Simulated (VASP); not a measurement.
# CuH2Rh (R-3m) in VASP: single point with PBEsol

Aim: the single point of CuH2Rh with PBEsol.

Everything below comes from runs of VASP 6.6.1. Logs are shortened: lines on timing, memory, paths and dates and some standing lists are left out, and cuts for length are marked.

### 1 The cell of the first run

Symmetry: R-3m, No. 166, trigonal system. The conventional cell has a = 2.994 Å, b = 2.994 Å, c = 16.710 Å, α = 90.00°, β = 90.00°, γ = 120.00°. Within 2.6 Å of Rh (site symmetry -3m) lie 6 H at 1.96 Å. Within 2.5 Å of Cu (site symmetry -3m) lie 2 H at 1.85 Å. H (site symmetry 3m) has 1 Cu at 1.85 Å and 3 Rh at 1.96 Å and 3 H at 2.54 Å within 2.6 Å.

### 2 Single point, PBEsol

File INCAR:

```
SYSTEM = CuH2Rh
PREC = Accurate ; ENCUT = 600
EDIFF = 1E-6 ; ISMEAR = -1
SIGMA = 0.1 ; LREAL = .False.
LASPH = .True. ; NELM = 120
ALGO = Normal ; ISIF = 2
LWAVE = .False. ; LCHARG = .False.
GGA = PS ; NBANDS = 22
GGA_COMPAT = .False.
```

File KPOINTS:

```
regular mesh
0
Gamma
  10 10 10
  0 0 0
```

File POSCAR:

```
CuH2Rh
1.0
    2.9935020000      0.0000000000      0.0000000000
   -1.4967510000      2.5924500000      0.0000000000
    0.0000000000     -1.7282970000      5.5700260000
Rh Cu H
1 1 2
Direct
    0.5000000000      0.0000000000      0.5000000000
    0.0000000000      0.0000000000      0.0000000000
    0.1110000000      0.2220000000      0.3330000000
    0.8890000000      0.7780000000      0.6670000000
```

Potentials or basis: VASP PAW PBE potentials, release 64 (Rh_pv, Cu, H).

Command:

```bash
$ cat potpaw_PBE.64/Rh_pv/POTCAR potpaw_PBE.64/Cu/POTCAR potpaw_PBE.64/H/POTCAR > POTCAR
$ mpirun -np 1 vasp_std > vasp.out
```

OUTCAR:

```text
SYSTEM = CuH2Rh
   PREC = Accurate
   ENCUT = 600
   EDIFF = 1E-6
   ISMEAR = -1
   LREAL = .False.
   LASPH = .True.
   NELM = 120
   ISIF = 2
   GGA = PS

 ion  position               nearest neighbor table
   1  0.500  0.000  0.500-   3 1.96   4 1.96   4 1.96   3 1.96   3 1.96   4 1.96
   2  0.000  0.000  0.000-
   3  0.111  0.222  0.333-   1 1.96   1 1.96   1 1.96
   4  0.889  0.778  0.667-   1 1.96   1 1.96   1 1.96

  LATTYP: Found a trigonal (rhomboedric) cell.
 ALAT       =     5.8319979562
 COS(alpha) =     0.8682669932

  Lattice vectors:

 A1 = (   0.0000000000,  -1.7282970000,   5.5700260000)
 A2 = (   1.4967510000,   0.8641530000,   5.5700260000)
 A3 = (  -1.4967510000,   0.8641530000,   5.5700260000)

Analysis of symmetry for initial positions (statically):
=====================================================================
 Subroutine PRICEL returns:
 Original cell was already a primitive cell.

 Routine SETGRP: Setting up the symmetry group for a
 trigonal (rhombohedral) supercell.

 Subroutine GETGRP returns: Found 12 space group operations
 (whereof 12 operations were pure point group operations)
 out of a pool of 12 trial point group operations.

The static configuration has the point symmetry D_3d.

Analysis of symmetry for dynamics (positions and initial velocities):
=====================================================================
 Subroutine PRICEL returns:
 Original cell was already a primitive cell.

 Routine SETGRP: Setting up the symmetry group for a
 trigonal (rhombohedral) supercell.

 Subroutine GETGRP returns: Found 12 space group operations
 (whereof 12 operations were pure point group operations)
 out of a pool of 12 trial point group operations.

The dynamic configuration has the point symmetry D_3d.

 Subroutine INISYM returns: Found 12 space group operations
 (whereof 12 operations are pure point group operations),
 and found     1 'primitive' translations

----------------------------------------------------------------------------------------

                                     Primitive cell

  volume of cell :      43.2262

  direct lattice vectors                    reciprocal lattice vectors
     2.993502000  0.000000000  0.000000000     0.334056901  0.192867751  0.059844021
    -1.496751000  2.592450000  0.000000000     0.000000000  0.385735501  0.119688043
     0.000000000 -1.728297000  5.570026000     0.000000000  0.000000000  0.179532376

  length of vectors
     2.993502000  2.993503058  5.831997956     0.390350213  0.403877586  0.179532376

  position of ions in fractional coordinates (direct lattice)
     0.500000000  0.000000000  0.500000000
     0.000000000  0.000000000  0.000000000
     0.111000000  0.222000000  0.333000000
     0.889000000  0.778000000  0.667000000

  ion indices of the primitive-cell ions
   primitive index   ion index
                 1           1
                 2           2
                 3           3
                 4           4

----------------------------------------------------------------------------------------

 KPOINTS: regular mesh

Automatic generation of k-mesh.
 Grid dimensions read from file:
 generate k-points for:   10   10   10

 Generating k-lattice:

  Cartesian coordinates                     Fractional coordinates (reciprocal lattice)
     0.033405690  0.019286775  0.005984402     0.100000000 -0.000000000  0.000000000
     0.000000000  0.038573550  0.011968804     0.000000000  0.100000000  0.000000000
     0.000000000  0.000000000  0.017953238     0.000000000  0.000000000  0.100000000

  Length of vectors
     0.039035021  0.040387759  0.017953238

  Shift w.r.t. Gamma in fractional coordinates (k-lattice)
     0.000000000  0.000000000  0.000000000

 Subroutine IBZKPT returns following result:
 ===========================================

 Found    116 irreducible k-points:

 Following reciprocal coordinates:
            Coordinates               Weight
  0.000000  0.000000  0.000000      1.000000
  0.100000  0.000000  0.000000      6.000000
  0.200000  0.000000  0.000000      6.000000
  0.300000  0.000000  0.000000      6.000000
  0.400000  0.000000 -0.000000      6.000000
  0.500000  0.000000  0.000000      3.000000
[... 16 lines left out ...]
  0.000000  0.300000  0.000000      6.000000
  0.100000  0.300000  0.000000     12.000000
 [... further k-points ...]
   k-points           NKPTS =    116   k-points in BZ     NKDIM =    116   number of bands    NBANDS=     22
   number of dos      NEDOS =    301   number of ions     NIONS =      4
   total plane-waves  NPLWV =  27648
   dimension x,y,z NGX =    24 NGY =   24 NGZ =   48
   dimension x,y,z NGXF=    48 NGYF=   48 NGZF=   96
   ions per type =               1   1   2
   NGX,Y,Z   is equivalent  to a cutoff of  13.33, 13.33, 13.68 a.u.
   NGXF,Y,Z  is equivalent  to a cutoff of  26.66, 26.66, 27.37 a.u.
 SYSTEM =  CuH2Rh
   PREC   = accura    normal or accurate (medium, high low for compatibility)
   ISTART =      0    job   : 0-new  1-cont  2-samecut
   ICHARG =      2    charge: 1-file 2-atom 10-const
   ISPIN  =      1    spin polarized calculation?
   LNONCOLLINEAR =      F non collinear calculations
   LSORBIT =      F    spin-orbit coupling
   LASPH  =      T    aspherical Exc in radial PAW
   ENCUT  =  600.0 eV  44.10 Ry    6.64 a.u.   5.98  5.98 11.65*2*pi/ulx,y,z
   NELM   =    120;   NELMIN=  2; NELMDL= -5     # of ELM steps
   EDIFF  = 0.1E-05   stopping-criterion for ELM
   LREAL  =      F    real-space projection
   EDIFFG = 0.1E-04   stopping-criterion for IOM
   NSW    =      0    number of steps for IOM
   IBRION =     -1    ionic relax: 0-MD 1-quasi-New 2-CG
   NFREE  =      0    steps in history (QN), initial steepest desc. (CG)
   ISIF   =      2    stress and relaxation
   ISYM   =      2    0-nonsym 1-usesym 2-fastsym
   POTIM  = 0.5000    time-step for ionic-motion
   TEBEG  =    0.0;   TEEND  =   0.0 temperature during run
   PSTRESS=    0.0 pullay stress
   NELECT =      28.0000    total number of electrons
   NUPDOWN=      -1.0000    fix difference up-down
   EMIN   =  10.00;   EMAX   =-10.00  energy-range for DOS
   EFERMI =   0.00;   METHOD = LEGACY
   ISMEAR =    -1;   SIGMA  =   0.10  broadening in eV -4-tet -1-fermi 0-gaus
   EFERMI_NEDOS =   21; number of points for ismear=-14 and -15
   IALGO  =     38    algorithm
   IMIX   =      4    mixing-type and parameters
     AMIX     =   0.40;   BMIX     =  1.00
     AMIX_MAG =   1.60;   BMIX_MAG =  1.00
  volume/ion in A,a.u.               =      10.81        72.93
  Fermi-wavevector in a.u.,A,eV,Ry     =   1.416484  2.676767 27.299110  2.006428
  Thomas-Fermi vector in A             =   2.537814
   LORBIT       =      0    0 simple, 1 ext, 2 COOP (PROOUT), +10 PAW based schemes
   GGA     = PS    functional components
   LHFCALC =     F    Hartree Fock is set to
   AEXX    =    0.0000 exact exchange contribution
   IVDW    =     0    specifies the selected vdW correction
   LEPSILON=     F    determine dielectric tensor
   LRPA    =     F    only Hartree local field effects (RPA)
 non-spin polarized calculation
  energy-cutoff  :      600.00
  volume of cell :       43.23
 maximum number of plane-waves:      1458
   NGX = 11   NGY = 11   NGZ = 23

 number of electron      28.0000002 magnetization

 Free energy of the ion-electron system (eV)
  ---------------------------------------------------
  ext. energy  EPLUGINS =         0.00000000
  ---------------------------------------------------
  free energy    TOTEN  =       -17.94620337 eV

  energy without entropy =      -17.89373467  energy(sigma->0) =      -17.91996902

 E-fermi :   4.7291     XC(G=0): -11.2346

 val. band max:        4.6334840823   @ k =   0.2000   0.1000   0.1000
 cond. band min:       4.7442354496   @ k =   0.0000   0.4000  -0.0000
 fundamental gap:      0.1107513673
 Fermi energy:         4.7291262160

 k-point     1 :       0.0000    0.0000    0.0000
  band No.  band energies     occupation
      1     -41.1535      2.00000
      2     -41.1535      2.00000
      3     -40.9507      2.00000
      4      -4.2157      2.00000
      5       0.1656      2.00000
      6       0.3330      2.00000
[... 14 lines left out ...]
     21      19.7633      0.00000
     22      22.6601      0.00000

 k-point     2 :       0.1000    0.0000    0.0000
  band No.  band energies     occupation
      1     -41.1724      2.00000
      2     -41.1581      2.00000
      3     -40.9481      2.00000
      4      -3.9815      2.00000
      5      -0.0860      2.00000
      6       0.5803      2.00000
[... 14 lines left out ...]
     21      19.6215      0.00000
     22      21.4402      0.00000

 k-point     3 :       0.2000    0.0000    0.0000
  band No.  band energies     occupation
      1     -41.2215      2.00000
      2     -41.1699      2.00000
      3     -40.9413      2.00000
      4      -3.3211      2.00000
      5      -0.5498      2.00000
      6       1.1560      2.00000
[... 14 lines left out ...]
     21      18.0018      0.00000
     22      20.1629      0.00000

 k-point     4 :       0.3000    0.0000    0.0000
  band No.  band energies     occupation
      1     -41.2818      2.00000
      2     -41.1845      2.00000
      3     -40.9329      2.00000
      4      -2.4024      2.00000
      5      -0.9480      2.00000
      6       1.7484      2.00000
[... 14 lines left out ...]
     21      16.9799      0.00000
     22      18.2826      0.00000

 k-point     5 :       0.4000    0.0000   -0.0000
  band No.  band energies     occupation
      1     -41.3302      2.00000
      2     -41.1963      2.00000
      3     -40.9261      2.00000
      4      -1.8121      2.00000
      5      -0.8180      2.00000
      6       1.5442      2.00000
[... 14 lines left out ...]
     21      16.4184      0.00000
     22      16.8818      0.00000

 k-point     6 :       0.5000    0.0000    0.0000
  band No.  band energies     occupation
      1     -41.3486      2.00000
      2     -41.2008      2.00000
      3     -40.9235      2.00000
      4      -1.7878      2.00000
      5      -0.4244      2.00000
      6       1.3658      2.00000
[... 14 lines left out ...]
     21      16.2156      0.00000
     22      16.2313      0.00000

 k-point     7 :       0.0000    0.1000    0.0000
  band No.  band energies     occupation
      1     -41.1724      2.00000
      2     -41.1581      2.00000
      3     -40.9481      2.00000
      4      -3.9699      2.00000
      5      -0.1712      2.00000
      6       0.6380      2.00000
[... 324 lines left out ...]
      6       1.7691      2.00000
[... 14 lines left out ...]
     21      14.1600      0.00000
     22      17.5041      0.00000

 k-point    21 :       0.5000    0.2000    0.0000
  band No.  band energies     occupation
      1     -41.3169      2.00000
      2     -41.2331      2.00000
      3     -40.9235      2.00000
      4      -1.4082      2.00000
      5      -0.9329      2.00000
      6       1.7654      2.00000
[... 14 lines left out ...]
     21      15.6256      0.00000
     22      18.0346      0.00000

 k-point    22 :      -0.4000    0.2000    0.0000
  band No.  band energies     occupation
      1     -41.2920      2.00000
      2     -41.2091      2.00000
      3     -40.9290      2.00000
      4      -1.9743      2.00000
      5      -0.9637      2.00000
      6       1.8297      2.00000
[... 14 lines left out ...]
     21      16.9977      0.00000
     22      18.0574      0.00000

 k-point    23 :       0.0000    0.3000    0.0000
  band No.  band energies     occupation
      1     -41.2818      2.00000
      2     -41.1845      2.00000
      3     -40.9329      2.00000
      4      -2.4805      2.00000
      5      -0.7076      2.00000
      6       1.3521      2.00000
[... 14 lines left out ...]
     21      16.6354      0.00000
     22      19.0749      0.00000

 k-point    24 :       0.1000    0.3000    0.0000
  band No.  band energies     occupation
      1     -41.3072      2.00000
      2     -41.2009      2.00000
      3     -40.9281      2.00000
      4      -2.0873      2.00000
      5      -0.6047      2.00000
      6       1.4537      2.00000
[... 14 lines left out ...]
     21      16.2171      0.00000
     22      17.5112      0.00000

 [... further k-points ...]

------------------------ aborting loop because EDIFF is reached ----------------------------------------

  FORCE on cell =-STRESS in cart. coord.  units (eV):
  Direction    XX          YY          ZZ          XY          YZ          ZX
  --------------------------------------------------------------------------------------
  -------------------------------------------------------------------------------------
  Total       -6.0143606     -6.0143663     -6.8535126      0.0000000     -0.0000037     -0.0000000
  in kB     -222.9219755   -222.9221856   -254.0251027      0.0000000     -0.0001368     -0.0000000
  external PRESSURE =    -233.2897546 kB  Pullay stress =       0.0000000 kB

 VOLUME and BASIS-vectors are now :
 -----------------------------------------------------------------------------
  energy-cutoff  :      600.00
  volume of cell :       43.23
      direct lattice vectors                 reciprocal lattice vectors
     2.993502000  0.000000000  0.000000000     0.334056901  0.192867751  0.059844021
    -1.496751000  2.592450000  0.000000000     0.000000000  0.385735501  0.119688043
     0.000000000 -1.728297000  5.570026000     0.000000000  0.000000000  0.179532376

 POSITION                                       TOTAL-FORCE (eV/Angst)
 -----------------------------------------------------------------------------------
      1.49675     -0.86415      2.78501         0.000000      0.000000      0.000000
      0.00000      0.00000      0.00000        -0.000000      0.000000      0.000000
     -0.00000      0.00000      1.85482        -0.000000      0.000000      0.428857
      1.49675      0.86415      3.71521        -0.000000     -0.000000     -0.428857
 -----------------------------------------------------------------------------------
    total drift:                                0.000000      0.000000     -0.000000

  FREE ENERGIE OF THE ION-ELECTRON SYSTEM (eV)
  ---------------------------------------------------
  free  energy   TOTEN  =       -17.9462033698 eV

  energy  without entropy=      -17.8937346729  energy(sigma->0) =      -17.91996902
```

Wall time 88 s (1 thread of Intel Xeon 8481C, shared host); peak memory 0.28 GiB.

Results:

```
Free energy            : -17.9462 eV
Pressure               : -23.3 GPa
Largest force          : 0.429 eV/Å
Band gap on the k mesh : zero (bands 14 and 15 overlap by 2.09 eV)
```

Forces on the atoms (eV/Å):
```
Rh   0.000  0.000  0.000
Cu   0.000  0.000  0.000
H    0.000  0.000  0.429
H    0.000  0.000 -0.429
```

Stress tensor (GPa, compression positive):
```
-22.29   0.00   0.00
  0.00 -22.29   0.00
  0.00   0.00 -25.40
```

Caveat: the cell stands under tension; the PAW data sets were made with another functional, which shifts forces and pressure a little.

The gap in the log of VASP goes by the Fermi energy; the results here count the filled bands.